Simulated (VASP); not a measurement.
# Rb3Al3Cl2 (R-3m) in VASP: single point with PBE

Aim: the single point of Rb3Al3Cl2 with PBE.

Everything below comes from runs of VASP 6.6.1. Logs are shortened: lines on timing, memory, paths and dates and some standing lists are left out, and cuts for length are marked.

## (1) The cell of the first run

The structure is trigonal, space group R-3m (No. 166). The conventional cell has a = 6.388 Å, b = 6.388 Å, c = 21.504 Å, α = 90.00°, β = 90.00°, γ = 120.00°. Within 5.5 Å of Rb (site symmetry -3m) lie 6 Al at 4.03 Å and 8 Cl at 4.07 to 5.44 Å and 6 Rb at 4.12 Å. Within 4.6 Å of Rb (site symmetry 3m) lie 4 Rb at 3.50 to 4.12 Å and 4 Cl at 3.57 to 3.69 Å and 6 Al at 3.64 Å. Al (site symmetry 2/m) has 2 Cl at 2.62 Å and 4 Al at 3.19 Å within 3.4 Å. Within 3.4 Å of Cl (site symmetry 3m) lie 3 Al at 2.62 Å.

## (2) Single point, PBE

Contents of INCAR:

```
PREC     = Accurate       # precision mode
ENCUT    = 500            # plane-wave cutoff, eV
EDIFF    = 1E-6           # SCF threshold, eV
ISMEAR   = 0              # smearing method
SIGMA    = 0.0236         # smearing width, eV
LREAL    = F              # projectors in reciprocal space
LASPH    = T              # aspherical terms in the spheres
NELM     = 120            # most SCF steps
ALGO     = Normal         # electronic algorithm
ISIF     = 2              # what is computed and relaxed
LWAVE    = F              # write WAVECAR
LCHARG   = F              # write CHGCAR
GGA      = PE             # functional
NBANDS   = 35             # bands
GGA_COMPAT= F
```

Contents of KPOINTS:

```
Automatic mesh
0
Gamma
  5 5 5
```

Contents of POSCAR:

```
Rb3Al3Cl2
1.0
    3.1938050000      5.5318310000      0.0000000000
   -3.1938050000      5.5318310000      0.0000000000
   -3.1938050000      1.8439400000      7.1678440000
Rb Al Cl
3 3 2
Direct
    0.5000000000      0.0000000000      0.5000000000
    0.0813000000      0.8374000000      0.2439000000
    0.9187000000      0.1626000000      0.7561000000
    0.5000000000      0.5000000000      0.0000000000
    0.0000000000      0.5000000000      0.0000000000
    0.5000000000      0.0000000000      0.0000000000
    0.2471000000      0.5058000000      0.7413000000
    0.7529000000      0.4942000000      0.2587000000
```

Potentials or basis: VASP PAW PBE potentials, release 64 (Rb_sv, Al, Cl).

Launch:

```bash
$ cat potpaw_PBE.64/Rb_sv/POTCAR potpaw_PBE.64/Al/POTCAR potpaw_PBE.64/Cl/POTCAR > POTCAR
$ mpirun -np 1 vasp_std > vasp.out
```

OUTCAR:

```text
PREC = Accurate
   ENCUT = 500
   EDIFF = 1E-6
   ISMEAR = 0
   LREAL = F
   LASPH = T
   NELM = 120
   ISIF = 2
   GGA = PE

 ion  position               nearest neighbor table
   1  0.500  0.000  0.500-   6 4.03   6 4.03   5 4.03   5 4.03   4 4.03   4 4.03   7 4.07   8 4.07
                             8 4.07   7 4.07   8 4.07   7 4.07   2 4.12   3 4.12   2 4.12   3 4.12
   2  0.081  0.837  0.244-   3 3.50   7 3.57   5 3.64   6 3.64   4 3.64   4 3.64   6 3.64   5 3.64
                             8 3.69   8 3.69   8 3.69   1 4.12   1 4.12   1 4.12   3 5.20   3 5.20
   3  0.919  0.163  0.756-   2 3.50   8 3.57   5 3.64   6 3.64   4 3.64   4 3.64   6 3.64   5 3.64
                             7 3.69   7 3.69   7 3.69   1 4.12   1 4.12   1 4.12   2 5.20   2 5.20
   4  0.500  0.500  0.000-   7 2.62   8 2.62   5 3.19   6 3.19   6 3.19   5 3.19   2 3.64   2 3.64
                             3 3.64   3 3.64   1 4.03   1 4.03
   5  0.000  0.500  0.000-   7 2.62   8 2.62   4 3.19   4 3.19   6 3.19   6 3.19   2 3.64   3 3.64
                             2 3.64   3 3.64   1 4.03   1 4.03
   6  0.500  0.000  0.000-   7 2.62   8 2.62   4 3.19   4 3.19   5 3.19   5 3.19   3 3.64   2 3.64
                             2 3.64   3 3.64   1 4.03   1 4.03
   7  0.247  0.506  0.741-   4 2.62   5 2.62   6 2.62   2 3.57   3 3.69   3 3.69   3 3.69   1 4.07
                             1 4.07   1 4.07
   8  0.753  0.494  0.259-   4 2.62   6 2.62   5 2.62   3 3.57   2 3.69   2 3.69   2 3.69   1 4.07
                             1 4.07   1 4.07

  LATTYP: Found a trigonal (rhomboedric) cell.
 ALAT       =     8.0609238124
 COS(alpha) =     0.6860379503

  Lattice vectors:

 A1 = (   3.1938050000,   1.8439400000,   7.1678440000)
 A2 = (  -3.1938050000,   1.8439400000,   7.1678440000)
 A3 = (   0.0000000000,  -3.6878910000,   7.1678440000)

Analysis of symmetry for initial positions (statically):
=====================================================================
 Subroutine PRICEL returns:
 Original cell was already a primitive cell.

 Routine SETGRP: Setting up the symmetry group for a
 trigonal (rhombohedral) supercell.

 Subroutine GETGRP returns: Found 12 space group operations
 (whereof 12 operations were pure point group operations)
 out of a pool of 12 trial point group operations.

The static configuration has the point symmetry D_3d.

Analysis of symmetry for dynamics (positions and initial velocities):
=====================================================================
 Subroutine PRICEL returns:
 Original cell was already a primitive cell.

 Routine SETGRP: Setting up the symmetry group for a
 trigonal (rhombohedral) supercell.

 Subroutine GETGRP returns: Found 12 space group operations
 (whereof 12 operations were pure point group operations)
 out of a pool of 12 trial point group operations.

The dynamic configuration has the point symmetry D_3d.

 Subroutine INISYM returns: Found 12 space group operations
 (whereof 12 operations are pure point group operations),
 and found     1 'primitive' translations

----------------------------------------------------------------------------------------

                                     Primitive cell

  volume of cell :     253.2771

  direct lattice vectors                    reciprocal lattice vectors
     3.193805000  5.531831000  0.000000000     0.156553077  0.090385986  0.046504035
    -3.193805000  5.531831000  0.000000000    -0.156553077  0.090385986 -0.093007930
    -3.193805000  1.843940000  7.167844000     0.000000000  0.000000000  0.139511965

  length of vectors
     6.387608675  6.387608675  8.060923812     0.186657755  0.203295272  0.139511965

  position of ions in fractional coordinates (direct lattice)
     0.500000000  1.000000000  0.500000000
     0.081300000  0.837400000  0.243900000
     0.918700000  0.162600000  0.756100000
     0.500000000  0.500000000  0.000000000
     1.000000000  0.500000000  0.000000000
     0.500000000  1.000000000  0.000000000
     0.247100000  0.505800000  0.741300000
     0.752900000  0.494200000  0.258700000

  ion indices of the primitive-cell ions
   primitive index   ion index
                 1           1
                 2           2
                 3           3
                 4           4
                 5           5
                 6           6
                 7           7
                 8           8

----------------------------------------------------------------------------------------

 KPOINTS: Automatic mesh

Automatic generation of k-mesh.
 Grid dimensions read from file:
 generate k-points for:    5    5    5

 Generating k-lattice:

  Cartesian coordinates                     Fractional coordinates (reciprocal lattice)
     0.031310615  0.018077197  0.009300807     0.200000000 -0.000000000 -0.000000000
    -0.031310615  0.018077197 -0.018601586    -0.000000000  0.200000000  0.000000000
     0.000000000  0.000000000  0.027902393     0.000000000  0.000000000  0.200000000

  Length of vectors
     0.037331551  0.040659054  0.027902393

  Shift w.r.t. Gamma in fractional coordinates (k-lattice)
     0.000000000  0.000000000  0.000000000

 Subroutine IBZKPT returns following result:
 ===========================================

 Found     19 irreducible k-points:

 Following reciprocal coordinates:
            Coordinates               Weight
  0.000000  0.000000  0.000000      1.000000
  0.200000  0.000000 -0.000000      6.000000
  0.400000  0.000000  0.000000      6.000000
  0.000000  0.200000  0.000000      6.000000
  0.400000  0.200000  0.000000      6.000000
 -0.400000  0.200000  0.000000     12.000000
[... 11 lines left out ...]
  0.000000  0.000000  0.400000      2.000000
  0.200000  0.000000  0.400000      6.000000
   k-points           NKPTS =     19   k-points in BZ     NKDIM =     19   number of bands    NBANDS=     35
   number of dos      NEDOS =    301   number of ions     NIONS =      8
   total plane-waves  NPLWV = 138240
   dimension x,y,z NGX =    48 NGY =   48 NGZ =   60
   dimension x,y,z NGXF=    96 NGYF=   96 NGZF=  120
   ions per type =               3   3   2
   NGX,Y,Z   is equivalent  to a cutoff of  12.49, 12.49, 12.37 a.u.
   NGXF,Y,Z  is equivalent  to a cutoff of  24.99, 24.99, 24.75 a.u.
 SYSTEM =  unknown system
   PREC   = accura    normal or accurate (medium, high low for compatibility)
   ISTART =      0    job   : 0-new  1-cont  2-samecut
   ICHARG =      2    charge: 1-file 2-atom 10-const
   ISPIN  =      1    spin polarized calculation?
   LNONCOLLINEAR =      F non collinear calculations
   LSORBIT =      F    spin-orbit coupling
   LASPH  =      T    aspherical Exc in radial PAW
   ENCUT  =  500.0 eV  36.75 Ry    6.06 a.u.  11.65 11.65 14.70*2*pi/ulx,y,z
   NELM   =    120;   NELMIN=  2; NELMDL= -5     # of ELM steps
   EDIFF  = 0.1E-05   stopping-criterion for ELM
   LREAL  =      F    real-space projection
   EDIFFG = 0.1E-04   stopping-criterion for IOM
   NSW    =      0    number of steps for IOM
   IBRION =     -1    ionic relax: 0-MD 1-quasi-New 2-CG
   NFREE  =      0    steps in history (QN), initial steepest desc. (CG)
   ISIF   =      2    stress and relaxation
   ISYM   =      2    0-nonsym 1-usesym 2-fastsym
   POTIM  = 0.5000    time-step for ionic-motion
   TEBEG  =    0.0;   TEEND  =   0.0 temperature during run
   PSTRESS=    0.0 pullay stress
   NELECT =      50.0000    total number of electrons
   NUPDOWN=      -1.0000    fix difference up-down
   EMIN   =  10.00;   EMAX   =-10.00  energy-range for DOS
   EFERMI =   0.00;   METHOD = LEGACY
   ISMEAR =     0;   SIGMA  =   0.02  broadening in eV -4-tet -1-fermi 0-gaus
   EFERMI_NEDOS =   21; number of points for ismear=-14 and -15
   IALGO  =     38    algorithm
   IMIX   =      4    mixing-type and parameters
     AMIX     =   0.40;   BMIX     =  1.00
     AMIX_MAG =   1.60;   BMIX_MAG =  1.00
  volume/ion in A,a.u.               =      31.66       213.65
  Fermi-wavevector in a.u.,A,eV,Ry     =   0.953234  1.801351 12.363004  0.908655
  Thomas-Fermi vector in A             =   2.081870
   LORBIT       =      0    0 simple, 1 ext, 2 COOP (PROOUT), +10 PAW based schemes
   GGA     = PE    functional components
   LHFCALC =     F    Hartree Fock is set to
   AEXX    =    0.0000 exact exchange contribution
   IVDW    =     0    specifies the selected vdW correction
   LEPSILON=     F    determine dielectric tensor
   LRPA    =     F    only Hartree local field effects (RPA)
 non-spin polarized calculation
 Gauss-broadening in eV      SIGMA  =   0.02
  energy-cutoff  :      500.00
  volume of cell :      253.28
 maximum number of plane-waves:      6455
   NGX = 23   NGY = 23   NGZ = 29

 number of electron      50.0000001 magnetization

 Free energy of the ion-electron system (eV)
  ---------------------------------------------------
  ext. energy  EPLUGINS =         0.00000000
  ---------------------------------------------------
  free energy    TOTEN  =       -19.92101037 eV

  energy without entropy =      -19.92060966  energy(sigma->0) =      -19.92081001

 E-fermi :   3.3242     XC(G=0):  -7.9426

 val. band max:        3.2491870954   @ k =  -0.0000  -0.4000   0.2000
 cond. band min:       3.3403217334   @ k =   0.4000   0.0000   0.0000
 fundamental gap:      0.0911346381
 Fermi energy:         3.3241725327

 k-point     1 :       0.0000    0.0000    0.0000
  band No.  band energies     occupation
      1     -25.7254      2.00000
      2     -24.9556      2.00000
      3     -24.8989      2.00000
      4     -13.9980      2.00000
      5     -13.9483      2.00000
      6      -9.9165      2.00000
[... 27 lines left out ...]
     34       6.7188      0.00000
     35       6.7188      0.00000

 k-point     2 :       0.2000    0.0000   -0.0000
  band No.  band energies     occupation
      1     -25.7252      2.00000
      2     -24.9555      2.00000
      3     -24.8990      2.00000
      4     -13.9959      2.00000
      5     -13.9543      2.00000
      6      -9.9203      2.00000
[... 638 lines left out ...]
 k-point    19 :       0.2000    0.0000    0.4000
  band No.  band energies     occupation
      1     -25.7252      2.00000
      2     -24.9546      2.00000
      3     -24.9000      2.00000
      4     -13.9908      2.00000
      5     -13.9613      2.00000
      6      -9.9197      2.00000
[... 27 lines left out ...]
     34       6.7638      0.00000
     35       6.9841      0.00000

------------------------ aborting loop because EDIFF is reached ----------------------------------------

  FORCE on cell =-STRESS in cart. coord.  units (eV):
  Direction    XX          YY          ZZ          XY          YZ          ZX
  --------------------------------------------------------------------------------------
  -------------------------------------------------------------------------------------
  Total        0.5533466      0.5533463      7.4228556      0.0000000     -0.0000038     -0.0000000
  in kB        3.5003543      3.5003524     46.9554224      0.0000000     -0.0000240     -0.0000000
  external PRESSURE =      17.9853764 kB  Pullay stress =       0.0000000 kB

 VOLUME and BASIS-vectors are now :
 -----------------------------------------------------------------------------
  energy-cutoff  :      500.00
  volume of cell :      253.28
      direct lattice vectors                 reciprocal lattice vectors
     3.193805000  5.531831000  0.000000000     0.156553077  0.090385986  0.046504035
    -3.193805000  5.531831000  0.000000000    -0.156553077  0.090385986 -0.093007930
    -3.193805000  1.843940000  7.167844000     0.000000000  0.000000000  0.139511965

 POSITION                                       TOTAL-FORCE (eV/Angst)
 -----------------------------------------------------------------------------------
      0.00000      3.68789      3.58392        -0.000000     -0.000000      0.000000
     -3.19380      5.53183      1.74824         0.000000     -0.000000      0.419526
      0.00000      7.37577      5.41961        -0.000000      0.000000     -0.419526
      0.00000      5.53183      0.00000        -0.000000      0.000000      0.000000
     -1.59690      2.76592      0.00000        -0.000000     -0.000000      0.000000
      1.59690      2.76592      0.00000        -0.000000      0.000000      0.000000
     -3.19380      5.53183      5.31352         0.000000      0.000001     -2.130150
     -0.00000      7.37577      1.85432        -0.000000     -0.000001      2.130150
 -----------------------------------------------------------------------------------
    total drift:                                0.000000      0.000000     -0.000000

  FREE ENERGIE OF THE ION-ELECTRON SYSTEM (eV)
  ---------------------------------------------------
  free  energy   TOTEN  =       -19.9210103711 eV

  energy  without entropy=      -19.9206096587  energy(sigma->0) =      -19.92081001
```

It took 3.6 min on 1 thread of Intel Xeon 8481C, shared host; peak memory 0.44 GiB.

Results:

```
Free energy            : -19.9210 eV
Pressure               : 1.8 GPa
Largest force          : 2.130 eV/Å
Band gap on the k mesh : zero (bands 25 and 26 overlap by 1.02 eV)
```

Forces in eV/Å, atoms in the order of the input:
```
Rb   0.000  0.000  0.000
Rb   0.000  0.000  0.420
Rb   0.000  0.000 -0.420
Al   0.000  0.000  0.000
Al   0.000  0.000  0.000
Al   0.000  0.000  0.000
Cl   0.000  0.000 -2.130
Cl   0.000  0.000  2.130
```

Stress tensor (GPa, compression positive):
```
0.35 0.00 0.00
0.00 0.35 0.00
0.00 0.00 4.70
```

Caveat: forces of over 1 eV/Å act on the atoms, so gaps and moduli don't describe the material at rest.

The gap in the log of VASP goes by the Fermi energy; the results here count the filled bands.